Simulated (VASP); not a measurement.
# SiB17N18 (a cell with a defect) in VASP: relaxation of the atoms with PBE

Aim: the relaxation of the atoms of SiB17N18 (a cell with a defect) with PBE.

All numbers are computed with VASP 6.6.1; they aren't measurements. Logs are shortened: lines on timing, memory, paths and dates and some standing lists are left out, and cuts for length are marked.

### Step 1. The cell of the first run

The cell holds a defect, 36 atoms: a = 7.495 Å, b = 7.495 Å, c = 6.636 Å, α = 90.00°, β = 90.00°, γ = 120.00°.

### Step 2. Relaxation of the atoms, PBE

Contents of INCAR:

```
PREC = Accurate
ENCUT = 520
EDIFF = 1E-6
ISMEAR = -1
SIGMA = 0.01
LREAL = Auto
LASPH = True
NELM = 100
ALGO = Normal
ISIF = 2
LWAVE = False
LCHARG = False
GGA = PE
IBRION = 2
NSW = 60
EDIFFG = -0.03
NELECT = 144.0
LUSENCCL = False
```

Contents of KPOINTS:

```
Automatic mesh
0
Gamma
  3 3 3
```

Contents of POSCAR:

```
SiB17N18
1.0
    7.4947200000      0.0000000000      0.0000000000
   -3.7473600000      6.4906179144      0.0000000000
    0.0000000000      0.0000000000      6.6357000000
Si B N
1 17 18
Direct
    0.1111111111      0.2222222222      0.2500000000
    0.1111111111      0.5555555556      0.2500000000
    0.1111111111      0.8888888889      0.2500000000
    0.4444444444      0.2222222222      0.2500000000
    0.4444444444      0.5555555556      0.2500000000
    0.4444444444      0.8888888889      0.2500000000
    0.7777777778      0.2222222222      0.2500000000
    0.7777777778      0.5555555556      0.2500000000
    0.7777777778      0.8888888889      0.2500000000
    0.2222222222      0.1111111111      0.7500000000
    0.2222222222      0.4444444444      0.7500000000
    0.2222222222      0.7777777778      0.7500000000
    0.5555555556      0.1111111111      0.7500000000
    0.5555555556      0.4444444444      0.7500000000
    0.5555555556      0.7777777778      0.7500000000
    0.8888888889      0.1111111111      0.7500000000
    0.8888888889      0.4444444444      0.7500000000
    0.8888888889      0.7777777778      0.7500000000
    0.1111111111      0.2222222222      0.7500000000
    0.1111111111      0.5555555556      0.7500000000
    0.1111111111      0.8888888889      0.7500000000
    0.4444444444      0.2222222222      0.7500000000
    0.4444444444      0.5555555556      0.7500000000
    0.4444444444      0.8888888889      0.7500000000
    0.7777777778      0.2222222222      0.7500000000
    0.7777777778      0.5555555556      0.7500000000
    0.7777777778      0.8888888889      0.7500000000
    0.2222222222      0.1111111111      0.2500000000
    0.2222222222      0.4444444444      0.2500000000
    0.2222222222      0.7777777778      0.2500000000
    0.5555555556      0.1111111111      0.2500000000
    0.5555555556      0.4444444444      0.2500000000
    0.5555555556      0.7777777778      0.2500000000
    0.8888888889      0.1111111111      0.2500000000
    0.8888888889      0.4444444444      0.2500000000
    0.8888888889      0.7777777778      0.2500000000
```

Potentials or basis: VASP PAW PBE potentials, release 64 (Si, B, N).

On the command line:

```console
> cat potpaw_PBE.64/Si/POTCAR potpaw_PBE.64/B/POTCAR potpaw_PBE.64/N/POTCAR > POTCAR
> mpirun -np 1 vasp_std > vasp.out
```

OUTCAR:

```text
PREC = Accurate
   ENCUT = 520
   EDIFF = 1E-6
   ISMEAR = -1
   LREAL = Auto
   LASPH = True
   NELM = 100
   ISIF = 2
   GGA = PE
   IBRION = 2
   NSW = 60
   EDIFFG = -0.03
   NELECT = 144.0

 ion  position               nearest neighbor table
   1  0.111  0.222  0.250-  28 1.44  34 1.44  29 1.44   4 2.50   7 2.50   9 2.50   3 2.50   5 2.50
                             2 2.50
   2  0.111  0.556  0.250-  35 1.44  30 1.44  29 1.44   1 2.50
   3  0.111  0.889  0.250-  30 1.44  36 1.44  28 1.44   1 2.50
   4  0.444  0.222  0.250-  28 1.44  32 1.44  31 1.44   1 2.50
   5  0.444  0.556  0.250-  29 1.44  33 1.44  32 1.44   1 2.50
   6  0.444  0.889  0.250-  30 1.44  31 1.44  33 1.44
   7  0.778  0.222  0.250-  31 1.44  34 1.44  35 1.44   1 2.50
   8  0.778  0.556  0.250-  32 1.44  36 1.44  35 1.44
   9  0.778  0.889  0.250-  33 1.44  36 1.44  34 1.44   1 2.50
  10  0.222  0.111  0.750-  22 1.44  19 1.44  21 1.44
  11  0.222  0.444  0.750-  23 1.44  19 1.44  20 1.44
  12  0.222  0.778  0.750-  24 1.44  21 1.44  20 1.44
  13  0.556  0.111  0.750-  25 1.44  24 1.44  22 1.44
  14  0.556  0.444  0.750-  26 1.44  22 1.44  23 1.44
  15  0.556  0.778  0.750-  27 1.44  23 1.44  24 1.44
[... 19 lines left out ...]
  35  0.889  0.444  0.250-   2 1.44   7 1.44   8 1.44
  36  0.889  0.778  0.250-   3 1.44   9 1.44   8 1.44

  LATTYP: Found a hexagonal cell.
 ALAT       =     7.4947200000
 C/A-ratio  =     0.8853833099

  Lattice vectors:

 A1 = (   7.4947200000,   0.0000000000,   0.0000000000)
 A2 = (  -3.7473600000,   6.4906179144,   0.0000000000)
 A3 = (   0.0000000000,   0.0000000000,   6.6357000000)

Analysis of symmetry for initial positions (statically):
=====================================================================
 Subroutine PRICEL returns:
 Original cell was already a primitive cell.

 Routine SETGRP: Setting up the symmetry group for a
 hexagonal supercell.

 Subroutine GETGRP returns: Found 12 space group operations
 (whereof  2 operations were pure point group operations)
 out of a pool of 24 trial point group operations.

The static configuration has the point symmetry C_1h.
 The point group associated with its full space group is D_3h.

Analysis of symmetry for dynamics (positions and initial velocities):
=====================================================================
 Subroutine PRICEL returns:
 Original cell was already a primitive cell.

 Routine SETGRP: Setting up the symmetry group for a
 hexagonal supercell.

 Subroutine GETGRP returns: Found 12 space group operations
 (whereof  2 operations were pure point group operations)
 out of a pool of 24 trial point group operations.

The dynamic configuration has the point symmetry C_1h.
 The point group associated with its full space group is D_3h.

 Subroutine INISYM returns: Found 12 space group operations
 (whereof  2 operations are pure point group operations),
 and found     1 'primitive' translations

----------------------------------------------------------------------------------------

                                     Primitive cell

  volume of cell :     322.7960

  direct lattice vectors                    reciprocal lattice vectors
     7.494720000  0.000000000  0.000000000     0.133427266  0.077034268 -0.000000000
    -3.747360000  6.490617914  0.000000000     0.000000000  0.154068536  0.000000000
     0.000000000  0.000000000  6.635700000     0.000000000 -0.000000000  0.150700002

  length of vectors
     7.494720000  7.494720000  6.635700000     0.154068536  0.154068536  0.150700002

  position of ions in fractional coordinates (direct lattice)
     0.111111111  0.222222222  0.250000000
     0.111111111  0.555555556  0.250000000
     0.111111111  0.888888889  0.250000000
     0.444444444  0.222222222  0.250000000
     0.444444444  0.555555556  0.250000000
     0.444444444  0.888888889  0.250000000
[... 28 lines left out ...]
     0.888888889  0.444444444  0.250000000
     0.888888889  0.777777778  0.250000000

  ion indices of the primitive-cell ions
   primitive index   ion index
                 1           1
                 2           2
                 3           3
                 4           4
                 5           5
                 6           6
[... 28 lines left out ...]
                35          35
                36          36

----------------------------------------------------------------------------------------

 KPOINTS: Automatic mesh

Automatic generation of k-mesh.
 Grid dimensions read from file:
 generate k-points for:    3    3    3

 Generating k-lattice:

  Cartesian coordinates                     Fractional coordinates (reciprocal lattice)
     0.044475755  0.025678089 -0.000000000     0.333333333  0.000000000  0.000000000
     0.000000000  0.051356179  0.000000000     0.000000000  0.333333333  0.000000000
     0.000000000 -0.000000000  0.050233334     0.000000000  0.000000000  0.333333333

  Length of vectors
     0.051356179  0.051356179  0.050233334

  Shift w.r.t. Gamma in fractional coordinates (k-lattice)
     0.000000000  0.000000000  0.000000000

 Subroutine IBZKPT returns following result:
 ===========================================

 Found      6 irreducible k-points:

 Following reciprocal coordinates:
            Coordinates               Weight
  0.000000  0.000000  0.000000      1.000000
  0.333333  0.000000  0.000000      6.000000
  0.333333  0.333333  0.000000      2.000000
  0.000000  0.000000  0.333333      2.000000
  0.333333  0.000000  0.333333     12.000000
  0.333333  0.333333  0.333333      4.000000
   k-points           NKPTS =      6   k-points in BZ     NKDIM =      6   number of bands    NBANDS=     91
   number of dos      NEDOS =    301   number of ions     NIONS =     36
   total plane-waves  NPLWV = 156800
   dimension x,y,z NGX =    56 NGY =   56 NGZ =   50
   dimension x,y,z NGXF=   112 NGYF=  112 NGZF=  100
   ions per type =               1  17  18
   NGX,Y,Z   is equivalent  to a cutoff of  12.42, 12.42, 12.53 a.u.
   NGXF,Y,Z  is equivalent  to a cutoff of  24.84, 24.84, 25.05 a.u.
 SYSTEM =  unknown system
   PREC   = accura    normal or accurate (medium, high low for compatibility)
   ISTART =      0    job   : 0-new  1-cont  2-samecut
   ICHARG =      2    charge: 1-file 2-atom 10-const
   ISPIN  =      1    spin polarized calculation?
   LNONCOLLINEAR =      F non collinear calculations
   LSORBIT =      F    spin-orbit coupling
   LASPH  =      T    aspherical Exc in radial PAW
   ENCUT  =  520.0 eV  38.22 Ry    6.18 a.u.  13.94 13.94 12.34*2*pi/ulx,y,z
   NELM   =    100;   NELMIN=  2; NELMDL= -5     # of ELM steps
   EDIFF  = 0.1E-05   stopping-criterion for ELM
   LREAL  =      T    real-space projection
   EDIFFG = -.3E-01   stopping-criterion for IOM
   NSW    =     60    number of steps for IOM
   IBRION =      2    ionic relax: 0-MD 1-quasi-New 2-CG
   NFREE  =      1    steps in history (QN), initial steepest desc. (CG)
   ISIF   =      2    stress and relaxation
   ISYM   =      2    0-nonsym 1-usesym 2-fastsym
   POTIM  = 0.5000    time-step for ionic-motion
   TEBEG  =    0.0;   TEEND  =   0.0 temperature during run
   PSTRESS=    0.0 pullay stress
   NELECT =     144.0000    total number of electrons
   NUPDOWN=      -1.0000    fix difference up-down
   EMIN   =  10.00;   EMAX   =-10.00  energy-range for DOS
   EFERMI =   0.00;   METHOD = LEGACY
   ISMEAR =    -1;   SIGMA  =   0.01  broadening in eV -4-tet -1-fermi 0-gaus
   EFERMI_NEDOS =   21; number of points for ismear=-14 and -15
   IALGO  =     38    algorithm
   IMIX   =      4    mixing-type and parameters
     AMIX     =   0.40;   BMIX     =  1.00
     AMIX_MAG =   1.60;   BMIX_MAG =  1.00
  volume/ion in A,a.u.               =       8.97        60.51
  Fermi-wavevector in a.u.,A,eV,Ry     =   1.250891  2.363842 21.289433  1.564729
  Thomas-Fermi vector in A             =   2.384864
   LORBIT       =      0    0 simple, 1 ext, 2 COOP (PROOUT), +10 PAW based schemes
   GGA     = PE    functional components
   LHFCALC =     F    Hartree Fock is set to
   AEXX    =    0.0000 exact exchange contribution
   IVDW    =     0    specifies the selected vdW correction
   LEPSILON=     F    determine dielectric tensor
   LRPA    =     F    only Hartree local field effects (RPA)
 conjugate gradient relaxation of ions
 non-spin polarized calculation
  energy-cutoff  :      520.00
  volume of cell :      322.80
 maximum number of plane-waves:      8725
 NGX is ok and might be reduce to    56

--------------------------------------- Ionic step        1  -------------------------------------------

 number of electron     143.9999979 magnetization

 Free energy of the ion-electron system (eV)
  ---------------------------------------------------
  ext. energy  EPLUGINS =         0.00000000
  ---------------------------------------------------
  free energy    TOTEN  =      -313.21644315 eV

  energy without entropy =     -313.21644315  energy(sigma->0) =     -313.21644315

------------------------ aborting loop because EDIFF is reached ----------------------------------------

  FORCE on cell =-STRESS in cart. coord.  units (eV):
  Direction    XX          YY          ZZ          XY          YZ          ZX
  --------------------------------------------------------------------------------------
  -------------------------------------------------------------------------------------
  Total       39.7907864     39.7907864     -3.9575334      0.0000000     -0.0000000      0.0000000
  in kB      197.4990020    197.4990020    -19.6429619      0.0000000     -0.0000000      0.0000000
  external PRESSURE =     125.1183474 kB  Pullay stress =       0.0000000 kB
[... 191 lines left out ...]
  FREE ENERGIE OF THE ION-ELECTRON SYSTEM (eV)
  ---------------------------------------------------
  free  energy   TOTEN  =      -315.7990195757 eV

  energy  without entropy=     -315.7990195757  energy(sigma->0) =     -315.79901958

[... ionic steps 4 to 8 ...]

--------------------------------------- Ionic step        9  -------------------------------------------

 number of electron     143.9999986 magnetization

------------------------ aborting loop because EDIFF is reached ----------------------------------------
[... 135 lines left out ...]
--------------------------------------- Ionic step       11  -------------------------------------------

 number of electron     143.9999985 magnetization

 Free energy of the ion-electron system (eV)
  ---------------------------------------------------
  ext. energy  EPLUGINS =         0.00000000
  ---------------------------------------------------
  free energy    TOTEN  =      -316.13213458 eV

  energy without entropy =     -316.13213458  energy(sigma->0) =     -316.13213458

 E-fermi :   3.2478     XC(G=0): -10.1141

 val. band max:        3.0068430933   @ k =   0.0000   0.0000   0.3333
 cond. band min:       6.7866215132   @ k =   0.3333   0.3333   0.3333
 fundamental gap:      3.7797784199
 Fermi energy:         3.2478353756

 k-point     1 :       0.0000    0.0000    0.0000
  band No.  band energies     occupation
      1     -15.8084      2.00000
      2     -14.6199      2.00000
      3     -14.0791      2.00000
      4     -14.0791      2.00000
      5     -13.7762      2.00000
      6     -13.5381      2.00000
[... 511 lines left out ...]
     83       9.5060      0.00000
     84       9.5436      0.00000
 [bands above 84 left out]

------------------------ aborting loop because EDIFF is reached ----------------------------------------

  FORCE on cell =-STRESS in cart. coord.  units (eV):
  Direction    XX          YY          ZZ          XY          YZ          ZX
  --------------------------------------------------------------------------------------
  -------------------------------------------------------------------------------------
  Total       29.7845754     29.7845754     -4.0287860      0.0000000     -0.0000000     -0.0000000
  in kB      147.8338189    147.8338189    -19.9966195      0.0000000     -0.0000000     -0.0000000
  external PRESSURE =      91.8903394 kB  Pullay stress =       0.0000000 kB
[... 51 lines left out ...]
  FREE ENERGIE OF THE ION-ELECTRON SYSTEM (eV)
  ---------------------------------------------------
  free  energy   TOTEN  =      -316.1321345814 eV

  energy  without entropy=     -316.1321345814  energy(sigma->0) =     -316.13213458

 reached required accuracy - stopping structural energy minimisation
```

It took 14 min on 1 × NVIDIA H100 80GB with 1 thread of AMD EPYC 7R13 (Zen 3), shared host; peak memory 1.5 GiB.

What came out:

| Property | Result |
| --- | --- |
| Free energy | -316.1321 eV |
| Energy gained by relaxing | 81.0 meV/atom |
| Ionic steps | 11 |
| Largest force after relaxing | 0.005 eV/Å |

Forces in eV/Å, atoms in the order of the input:
```
Si   0.000  0.000  0.000
B    0.002  0.000  0.000
B    0.001  0.002  0.000
B   -0.001 -0.002  0.000
B   -0.002  0.000  0.000
B    0.000  0.000  0.000
B    0.001 -0.002  0.000
B    0.000  0.000  0.000
B   -0.001  0.002  0.000
B    0.001  0.000  0.000
B    0.000  0.001  0.000
B    0.002  0.001  0.000
B    0.000 -0.003  0.000
B    0.004  0.002  0.000
B   -0.002  0.001  0.000
B   -0.001  0.000  0.000
B   -0.004  0.002  0.000
B    0.000 -0.005  0.000
N    0.000  0.000  0.000
N   -0.002  0.003  0.000
N    0.002 -0.003  0.000
N    0.003  0.000  0.000
N    0.002  0.003  0.000
N    0.000  0.000  0.000
N   -0.003  0.000  0.000
N    0.000  0.000  0.000
N   -0.002 -0.003  0.000
N   -0.001  0.001  0.000
N    0.000 -0.001  0.000
N    0.004  0.003  0.000
N    0.000 -0.005  0.000
N   -0.004 -0.002  0.000
N   -0.004  0.003  0.000
N    0.001  0.001  0.000
N    0.004 -0.002  0.000
N    0.000  0.004  0.000
```

Step by step:
```
step  energy change (eV)  largest force (eV/Å)  pressure (GPa)
   1              0.0000               12.9225           12.51
   2             10.5314               14.0578           16.74
   3             -2.5826                2.7648            9.22
   4             -2.6107                2.6703            9.30
   5             -2.6127                2.6367            9.34
   6             -1.6087                5.4993           10.26
   7             -2.8943                0.6214            9.24
   8             -2.8950                0.6209            9.16
   9             -2.9155                0.0521            9.18
  10             -2.9150                0.0945            9.20
  11             -2.9157                0.0052            9.19
```

Final structure:
```
Si B N
1.0
     7.49472    0.00000    0.00000
    -3.74736    6.49062    0.00000
     0.00000    0.00000    6.63570
Si B N
1 17 18
Direct
  0.11111 0.22222 0.25000
  0.10979 0.56236 0.25000
  0.10979 0.88076 0.25000
  0.45257 0.22354 0.25000
  0.45257 0.56236 0.25000
  0.44444 0.88889 0.25000
  0.77097 0.22354 0.25000
  0.77778 0.55556 0.25000
  0.77097 0.88076 0.25000
  0.22284 0.11049 0.75000
  0.22284 0.44568 0.75000
  0.22243 0.77788 0.75000
  0.55545 0.11090 0.75000
  0.55578 0.44456 0.75000
  0.55545 0.77788 0.75000
  0.88765 0.11049 0.75000
  0.88878 0.44456 0.75000
  0.88878 0.77755 0.75000
  0.11111 0.22222 0.75000
  0.11112 0.55559 0.75000
  0.11112 0.88886 0.75000
  0.44447 0.22221 0.75000
  0.44447 0.55559 0.75000
  0.44444 0.88889 0.75000
  0.77774 0.22221 0.75000
  0.77778 0.55556 0.75000
  0.77774 0.88886 0.75000
  0.23392 0.09941 0.25000
  0.23392 0.46784 0.25000
  0.22306 0.77820 0.25000
  0.55514 0.11027 0.25000
  0.55608 0.44471 0.25000
  0.55514 0.77820 0.25000
  0.86549 0.09941 0.25000
  0.88863 0.44471 0.25000
  0.88863 0.77725 0.25000
```

Caveat: the cell carries a net charge on a neutralising background, which shifts energy and pressure; the cell is charged against a uniform background, so pressure and absolute levels hang on convention.
